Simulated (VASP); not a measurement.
# CuO (P4_2/mmc) in VASP: settings compared, part 2 of 2

VASP 6.6.1.

## (3) Single point, LDA+U

This run uses another cell than the first one, of 10.42 Å³/atom.

Contents of INCAR:

```
ALGO = Normal
EDIFF = 1E-6
ENCUT = 820
GGA_COMPAT = F
ISIF = 2
ISMEAR = -1
LASPH = T
LCHARG = T
LDAU = T
LDAUJ = 0 0
LDAUL = 2 -1
LDAUPRINT = 1
LDAUTYPE = 2
LDAUU = 5.3 0
LELF = T
LMAXMIX = 4
LREAL = F
LVHAR = T
LWAVE = F
NBANDS = 33
NELM = 200
PREC = Accurate
SIGMA = 0.05
```

Contents of KPOINTS:

```
k-points
0
Gamma
  8 8 6
```

Contents of POSCAR:

```
CuO
1.0
    2.8642863324      0.0000000000      0.0000000000
    0.0000000000      2.8642863324      0.0000000000
    0.0000000000      0.0000000000      5.0787692632
Cu O
2 2
Direct
    0.0000000000      0.5000000000      0.0000000000
    0.5000000000      0.0000000000      0.5000000000
    0.0000000000      0.0000000000      0.2500000000
    0.0000000000      0.0000000000      0.7500000000
```

Potentials or basis: VASP PAW LDA potentials, release 64 (Cu_sv_GW, O).

Launch:

```bash
$ cat potpaw_LDA.64/Cu_sv_GW/POTCAR potpaw_LDA.64/O/POTCAR > POTCAR
$ mpirun -np 1 vasp_std > vasp.out
```

OUTCAR:

```text
EDIFF = 1E-6
   ENCUT = 820
   ISIF = 2
   ISMEAR = -1
   LASPH = T
   LREAL = F
   NELM = 200
   PREC = Accurate

 ion  position               nearest neighbor table
   1  0.000  0.500  0.000-   3 1.91   4 1.91   3 1.91   4 1.91
   2  0.500  0.000  0.500-   3 1.91   4 1.91   3 1.91   4 1.91
   3  0.000  0.000  0.250-   1 1.91   2 1.91   1 1.91   2 1.91
   4  0.000  0.000  0.750-   1 1.91   2 1.91   1 1.91   2 1.91

  LATTYP: Found a simple tetragonal cell.
 ALAT       =     2.8642863324
 C/A-ratio  =     1.7731360185

  Lattice vectors:

 A1 = (   2.8642863324,   0.0000000000,   0.0000000000)
 A2 = (   0.0000000000,   2.8642863324,   0.0000000000)
 A3 = (   0.0000000000,   0.0000000000,   5.0787692632)

Analysis of symmetry for initial positions (statically):
=====================================================================
 Subroutine PRICEL returns:
 Original cell was already a primitive cell.

 Routine SETGRP: Setting up the symmetry group for a
 simple tetragonal supercell.

[... 239 lines left out ...]

  energy without entropy =      -18.89975278  energy(sigma->0) =      -18.90733909

 E-fermi :   4.9662     XC(G=0): -12.5430

 val. band max:        4.9645439591   @ k =   0.2500   0.1250   0.5000
 cond. band min:       5.0256077946   @ k =   0.3750   0.2500   0.3333
 fundamental gap:      0.0610638355
 Fermi energy:         4.9662267526

 k-point     1 :       0.0000    0.0000    0.0000
  band No.  band energies     occupation
      1    -105.5133      2.00000
      2    -105.5126      2.00000
      3     -63.6396      2.00000
      4     -63.6396      2.00000
      5     -63.6138      2.00000
      6     -63.6062      2.00000
[... 853 lines left out ...]
     32      19.2536      0.00000
     33      19.3444      0.00000

 [... further k-points ...]

------------------------ aborting loop because EDIFF is reached ----------------------------------------

  FORCE on cell =-STRESS in cart. coord.  units (eV):
  Direction    XX          YY          ZZ          XY          YZ          ZX
  --------------------------------------------------------------------------------------
  -------------------------------------------------------------------------------------
  Total       -0.8668991     -0.8668991     -1.0594058     -0.0000000      0.0000000      0.0000000
  in kB      -33.3340258    -33.3340258    -40.7363007     -0.0000000      0.0000000      0.0000000
  external PRESSURE =     -35.8014507 kB  Pullay stress =       0.0000000 kB

 VOLUME and BASIS-vectors are now :
 -----------------------------------------------------------------------------
  energy-cutoff  :      820.00
  volume of cell :       41.67
      direct lattice vectors                 reciprocal lattice vectors
     2.864286332  0.000000000  0.000000000     0.349127107  0.000000000  0.000000000
     0.000000000  2.864286332  0.000000000     0.000000000  0.349127107  0.000000000
     0.000000000  0.000000000  5.078769263     0.000000000  0.000000000  0.196898096

 POSITION                                       TOTAL-FORCE (eV/Angst)
 -----------------------------------------------------------------------------------
      0.00000      1.43214      0.00000         0.000000      0.000000      0.000000
      1.43214      0.00000      2.53938         0.000000      0.000000      0.000000
      0.00000      0.00000      1.26969         0.000000      0.000000     -0.000000
      0.00000      0.00000      3.80908         0.000000      0.000000      0.000000
 -----------------------------------------------------------------------------------
    total drift:                                0.000000      0.000000      0.000000

  FREE ENERGIE OF THE ION-ELECTRON SYSTEM (eV)
  ---------------------------------------------------
  free  energy   TOTEN  =       -18.9149253975 eV

  energy  without entropy=      -18.8997527825  energy(sigma->0) =      -18.90733909
```

OSZICAR:

```text
N       E                     dE             d eps       ncg     rms          rms(c)
DAV:   1     0.106793803771E+04    0.10679E+04   -0.40239E+04  6193   0.610E+03
DAV:   2     0.884000824794E+02   -0.97954E+03   -0.94095E+03  6673   0.137E+03
DAV:   3    -0.176811374188E+02   -0.10608E+03   -0.10324E+03  7580   0.511E+02
DAV:   4    -0.222038105492E+02   -0.45227E+01   -0.45005E+01  6399   0.121E+02
DAV:   5    -0.224048935770E+02   -0.20108E+00   -0.20098E+00  6984   0.224E+01    0.137E+01
DAV:   6    -0.208303244273E+02    0.15746E+01   -0.22815E+01  6936   0.263E+02    0.111E+01
DAV:   7    -0.188976954468E+02    0.19326E+01   -0.81730E+00  6272   0.209E+02    0.355E+00
DAV:   8    -0.189238045028E+02   -0.26109E-01   -0.72052E-01  7640   0.180E+01    0.192E+00
DAV:   9    -0.189159644675E+02    0.78400E-02   -0.44410E-02  7344   0.138E+01    0.357E-01
DAV:  10    -0.189148813979E+02    0.10831E-02   -0.81279E-03  7512   0.527E+00    0.739E-02
DAV:  11    -0.189149488133E+02   -0.67415E-04   -0.56552E-04  7064   0.852E-01    0.489E-02
DAV:  12    -0.189149260414E+02    0.22772E-04   -0.12725E-04  6736   0.222E-01    0.730E-03
DAV:  13    -0.189149253975E+02    0.64393E-06   -0.54137E-06  4592   0.619E-02
   1 F= -.18914925E+02 E0= -.18907339E+02  d E =-.151726E-01
```

It took 3.9 min on 1 thread of AMD EPYC 7R43 (Zen 3), shared host; peak memory 0.24 GiB.

What came out:

- Free energy: -18.9149 eV
- Pressure: -3.6 GPa
- Band gap on the k mesh: zero (bands 25 and 26 overlap by 1.29 eV)

Eigenvalues of the final occupation matrices:
| site | spin | trace | eigenvalues |
| --- | --- | --- | --- |
| site 1 d | 1 | 4.50 | 0.76 0.91 0.94 0.94 0.95 |
| site 1 d | 2 | 4.50 | 0.76 0.91 0.94 0.94 0.95 |
| site 2 d | 1 | 4.50 | 0.76 0.91 0.94 0.94 0.95 |
| site 2 d | 2 | 4.50 | 0.76 0.91 0.94 0.94 0.95 |

Caveat: the cell stands under tension; U without spin polarisation on a metal has little footing.

## (4) Single point, PBE

This run uses another cell than the first one, of 10.81 Å³/atom.

Contents of INCAR:

```
  PREC = Accurate
  ENCUT = 1340
  EDIFF = 1E-6
  ISMEAR = -1
  SIGMA = 0.05
  LREAL = False
  LASPH = True
  NELM = 120
  ALGO = Normal
  ISIF = 2
  LWAVE = False
  LCHARG = False
  GGA = PE
  NBANDS = 33
  GGA_COMPAT = False
```

Contents of KPOINTS:

```
Automatic mesh
0
Gamma
  8 8 6
```

Contents of POSCAR:

```
CuO
1.0
    2.8995053213      0.0000000000      0.0000000000
    0.0000000000      2.8995053213      0.0000000000
    0.0000000000      0.0000000000      5.1449128700
Cu O
2 2
Direct
    0.0000000000      0.5000000000      0.0000000000
    0.5000000000      0.0000000000      0.5000000000
    0.0000000000      0.0000000000      0.2500000000
    0.0000000000      0.0000000000      0.7500000000
```

Potentials or basis: VASP PAW PBE potentials, release 64 (Cu_sv_GW, O_h).

Launch:

```bash
$ cat potpaw_PBE.64/Cu_sv_GW/POTCAR potpaw_PBE.64/O_h/POTCAR > POTCAR
$ mpirun -np 1 vasp_std > vasp.out
```

Run time: 7 min. Hardware: 1 thread of AMD EPYC 7R43 (Zen 3), shared host; peak memory 0.46 GiB.

It converged, with:

```
Free energy            : -19.8973 eV
Pressure               : 4.9 GPa
Band gap on the k mesh : zero (bands 25 and 26 overlap by 1.16 eV)
```

Stress tensor (GPa, compression positive):
```
4.84 0.00 0.00
0.00 4.84 0.00
0.00 0.00 4.92
```

Levels at points of the mesh, in eV from the Fermi level:
| k point | band 21 | band 22 | band 23 | band 24 | band 25 | band 26 | band 27 | band 28 | band 29 | band 30 |
| --- | --- | --- | --- | --- | --- | --- | --- | --- | --- | --- |
| (0.00, 0.00, 0.00) | -2.48 | -2.45 | -2.36 | -2.02 | 0.67 | 0.67 | 1.43 | 6.09 | 7.31 | 13.41 |
| (0.50, 0.00, 0.00) | -2.32 | -1.97 | -1.62 | -1.56 | 0.21 | 0.45 | 3.52 | 5.92 | 6.52 | 11.01 |
| (0.50, 0.50, 0.00) | -2.40 | -2.40 | -1.61 | -1.23 | -1.23 | 1.15 | 2.03 | 7.08 | 9.91 | 9.91 |
| (0.00, 0.00, 0.50) | -2.39 | -2.39 | -1.60 | -1.60 | 0.09 | 0.09 | 3.50 | 3.50 | 11.59 | 11.59 |
| (0.50, 0.00, 0.50) | -2.46 | -2.43 | -2.08 | -1.86 | -0.15 | 0.67 | 4.20 | 5.90 | 8.30 | 8.89 |
| (0.50, 0.50, 0.50) | -2.01 | -2.01 | -1.45 | -1.45 | -0.49 | -0.49 | 3.90 | 3.90 | 10.65 | 10.65 |

Caveat: the cell stands under pressure; semilocal functionals often make such compounds metallic where correlation or magnetic order opens a gap, which also shifts bond lengths. With open d or f shells a metallic result of PBE can be an artefact of self-interaction; +U or a hybrid may open a gap.

## (5) Single point, LDA+U

This run uses another cell than the first one, of 10.39 Å³/atom.

Contents of INCAR:

```
PREC = Accurate
ENCUT = 820
EDIFF = 1E-6
ISMEAR = -1
SIGMA = 0.05
LREAL = False
LASPH = True
NELM = 200
ALGO = Normal
ISIF = 2
LWAVE = False
LCHARG = False
LMAXMIX = 4
LDAU = True
LDAUTYPE = 2
LDAUL = 2 -1
LDAUU = 4.5 0
LDAUJ = 0 0
LDAUPRINT = 1
NBANDS = 33
GGA_COMPAT = False
```

KPOINTS is that of step 4.

Contents of POSCAR:

```
CuO
1.0
    2.8616333108      0.0000000000      0.0000000000
    0.0000000000      2.8616333108      0.0000000000
    0.0000000000      0.0000000000      5.0739064892
Cu O
2 2
Direct
    0.0000000000      0.5000000000      0.0000000000
    0.5000000000      0.0000000000      0.5000000000
    0.0000000000      0.0000000000      0.2500000000
    0.0000000000      0.0000000000      0.7500000000
```

Potentials or basis: VASP PAW LDA potentials, release 64 (Cu_sv_GW, O).

Launch:

```bash
$ cat potpaw_LDA.64/Cu_sv_GW/POTCAR potpaw_LDA.64/O/POTCAR > POTCAR
$ mpirun -np 1 vasp_std > vasp.out
```

Run time: 3 min. Hardware: 1 thread of Intel Xeon Platinum 8259CL at 2.50GHz (Skylake/Cascade Lake), shared host; peak memory 0.28 GiB.

The run converged. Its results:

```yaml
Free_energy: -19.6011 eV
Pressure: -2.9 GPa
Band_gap_on_the_k_mesh: zero (bands 25 and 26 overlap by 1.28 eV)
```

Stress tensor (GPa, compression positive):
```
-2.68  0.00  0.00
 0.00 -2.68  0.00
 0.00  0.00 -3.24
```

Levels at points of the mesh, in eV from the Fermi level:
```tsv
k point	band 21	band 22	band 23	band 24	band 25	band 26	band 27	band 28	band 29	band 30
(0.00, 0.00, 0.00)	-3.39	-3.36	-2.77	-2.62	0.71	0.71	1.64	6.35	7.61	13.58
(0.50, 0.00, 0.00)	-3.31	-2.66	-2.29	-1.95	0.29	0.53	3.68	6.18	7.00	11.27
(0.50, 0.50, 0.00)	-3.40	-3.40	-1.80	-1.80	-1.75	1.28	2.09	7.40	10.28	10.28
(0.00, 0.00, 0.50)	-3.09	-3.09	-2.05	-2.05	0.12	0.12	3.72	3.72	12.00	12.00
(0.50, 0.00, 0.50)	-3.43	-2.91	-2.83	-2.54	-0.18	0.70	4.40	6.18	8.56	9.55
(0.50, 0.50, 0.50)	-2.63	-2.63	-2.07	-2.07	-0.48	-0.48	4.00	4.00	11.37	11.37
```

Eigenvalues of the final occupation matrices:
| site | spin | trace | eigenvalues |
| --- | --- | --- | --- |
| site 1 d | 1 | 4.49 | 0.76 0.91 0.94 0.94 0.95 |
| site 1 d | 2 | 4.49 | 0.76 0.91 0.94 0.94 0.95 |
| site 2 d | 1 | 4.49 | 0.76 0.91 0.94 0.94 0.95 |
| site 2 d | 2 | 4.49 | 0.76 0.91 0.94 0.94 0.95 |

Caveat: U without spin polarisation on a metal has little footing.

## (6) Overview

```csv
level,potentials or basis,U,cell,cutoff (eV),gap on the mesh (eV),pressure (GPa)
r2SCAN+D3(BJ),"VASP PAW PBE potentials, release 64 (Cu_sv_GW, O)",-,"a = 2.875, b = 2.875, c = 5.125 Å, 4 atoms",900,none,-0.2
LDA+U,"VASP PAW LDA potentials, release 64 (Cu_sv_GW, O)",Cu d U = 5.3 eV,"a = 2.864, b = 2.864, c = 5.079 Å, 4 atoms",820,none,-3.6
PBE,"VASP PAW PBE potentials, release 64 (Cu_sv_GW, O_h)",-,"a = 2.900, b = 2.900, c = 5.145 Å, 4 atoms",1340,none,4.9
LDA+U,"VASP PAW LDA potentials, release 64 (Cu_sv_GW, O)",Cu d U = 4.5 eV,"a = 2.862, b = 2.862, c = 5.074 Å, 4 atoms",820,none,-2.9
```

Alike in all rows: task single point; no spin polarisation; k mesh 8 × 8 × 6; smearing fermi-dirac 0.05 eV.

Caveats: semilocal functionals often make such compounds metallic where correlation or magnetic order opens a gap, which also shifts bond lengths (at least some runs); U without spin polarisation on a metal has little footing (at least some runs); the PAW data sets were made with another functional, which shifts forces and pressure a little (at least some runs); the cell stands under tension (at least some runs); the cell stands under pressure (at least some runs).

Absolute energies hang on the potentials; compare differences alone.

The gap in the log of VASP goes by the Fermi energy; the results here count the filled bands.